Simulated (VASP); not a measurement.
Here is a VASP 6.6.1 calculation.

The input INCAR:

```
SYSTEM = Ca3SnS
PREC = Accurate
ENCUT = 500
EDIFF = 1E-6
ISMEAR = 0
SIGMA = 0.05
LREAL = .False.
LASPH = .True.
NELM = 120
ALGO = Normal
ISIF = 2
LWAVE = .False.
LCHARG = .False.
GGA = PS
NBANDS = 33
GGA_COMPAT = .False.
```

The input KPOINTS:

```
Automatic mesh
0
Gamma
  4 4 4
  0 0 0
```

File POSCAR:

```
Ca3SnS
1.0
    5.6800000000      0.0000000000      0.0000000000
    0.0000000000      5.6800000000      0.0000000000
    0.0000000000      0.0000000000      5.6800000000
Sn S Ca
1 1 3
Direct
    0.0000000000      0.0000000000      0.0000000000
    0.5000000000      0.5000000000      0.5000000000
    0.5000000000      0.5000000000      0.0000000000
    0.5000000000      0.0000000000      0.5000000000
    0.0000000000      0.5000000000      0.5000000000
```

Potentials or basis: VASP PAW PBE potentials, release 64 (Sn_d, S, Ca_sv).

Launch:

```sh
$ cat potpaw_PBE.64/Sn_d/POTCAR potpaw_PBE.64/S/POTCAR potpaw_PBE.64/Ca_sv/POTCAR > POTCAR
$ mpirun -np 1 vasp_std > vasp.out
```

Q: What does it give for the band gap on the k mesh?

A: Zero (filled and empty bands touch).

Q: Estimate the pressure.

A: -6.1 GPa.

Caveat: the cell stands under tension; semilocal functionals underestimate gaps, and a narrow one can read as zero; the PAW data sets were made with another functional, which shifts forces and pressure a little; spin-orbit coupling is left out, which moves the levels of the heavy elements.

Timing: the PBEsol single point behind this (5 atoms in its input) needed 64 s of wall time on one MPI rank of Intel Xeon 8481C. The host was shared, so the time is rough.
